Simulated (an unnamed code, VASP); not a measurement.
One calculation of PW2, two programs

Contents of INCAR:

```
SYSTEM = PW2
PREC     = Accurate       ! precision mode
ENCUT    = 600            ! plane-wave cutoff, eV
EDIFF    = 1E-7           ! SCF threshold, eV
ISMEAR   = 0              ! smearing method
SIGMA    = 0.1            ! smearing width, eV
LREAL    = .FALSE.        ! projectors in reciprocal space
LASPH    = .TRUE.         ! aspherical terms in the spheres
NELM     = 80             ! most SCF steps
ALGO     = Normal         ! electronic algorithm
ISIF     = 3              ! what is computed and relaxed
LWAVE    = .FALSE.        ! write WAVECAR
LCHARG   = .FALSE.        ! write CHGCAR
GGA      = PE             ! functional
IBRION   = 2              ! ionic algorithm
NSW      = 100            ! ionic steps
EDIFFG   = -0.01          ! ionic threshold
```

Contents of KPOINTS:

```
Automatic mesh
0
G
  6 6 10
  0 0 0
```

File POSCAR:

```
PW2
1.0
    5.5692572799      0.0000000000      0.0000000000
    0.0000000000      5.5692572799      0.0000000000
    0.0000000000      0.0000000000      3.3118803483
P W
2 4
Direct
    0.0000000000      0.0000000000      0.0000000000
    0.5000000000      0.5000000000      0.5000000000
    0.2948898093      0.2948898093      0.0000000000
    0.2051101907      0.7948898093      0.5000000000
    0.7051101907      0.7051101907      0.0000000000
    0.7948898093      0.2051101907      0.5000000000
```

Input for the unnamed code:

```yaml
crystal:
  lattice:
    - [5.5692572799, 0.0, 0.0]
    - [0.0, 5.5692572799, 0.0]
    - [0.0, 0.0, 3.3118803483]
  atoms:
    - { symbol: P, position: [0.0, 0.0, 0.0] }
    - { symbol: P, position: [0.5, 0.5, 0.5] }
    - { symbol: W, position: [0.2948898093, 0.2948898093, 0.0] }
    - { symbol: W, position: [0.2051101907, 0.7948898093, 0.5] }
    - { symbol: W, position: [0.7051101907, 0.7051101907, 0.0] }
    - { symbol: W, position: [0.7948898093, 0.2051101907, 0.5] }
basis:
  ecutwfc: 420
kpoints:
  mp_grid: { grid: [6, 6, 10] }
hamiltonian:
  xc: pbe
scf:
  occupations: { method: gaussian, width: 0.1 }
output:
  forces: true
  stress: true
  eigenvalues: true
relax:
  adjacent_minimum: "off"
  f_tol: 0.01
  max_steps: 80
  cell: { stress_tol: 0.05 }
```

Alike in both runs: task relaxation of cell and atoms; functional PBE; k mesh 6 × 6 × 10; occupations gaussian, width 0.1 eV; no spin polarisation.

|  | VASP | unnamed code |
| --- | --- | --- |
| version | VASP 6.6.1 | unnamed code |
| potentials or method | VASP PAW PBE potentials, release 64 (P, W_sv) | scalar-relativistic, plane waves, PAW |
| plane-wave cutoff (eV) | 600 | 420 |
| valence electrons in the cell | 66 | 66 |

VASP gave:

- gap on the k mesh at the Fermi level, each at its own relaxed structure (eV): none
- relaxed volume (Å³/atom): 17.12
- relaxed length of the cell vector where the two differ most in proportion (Å): 3.306

Estimate the unnamed code's values.

gap on the k mesh at the Fermi level, each at its own relaxed structure (eV): none; relaxed volume (Å³/atom): 17.11; relaxed length of the cell vector where the two differ most in proportion (Å): 3.301.

A gap of «none» marks a metal or a gap that the smearing closes.

Neither program's run includes spin-orbit coupling.
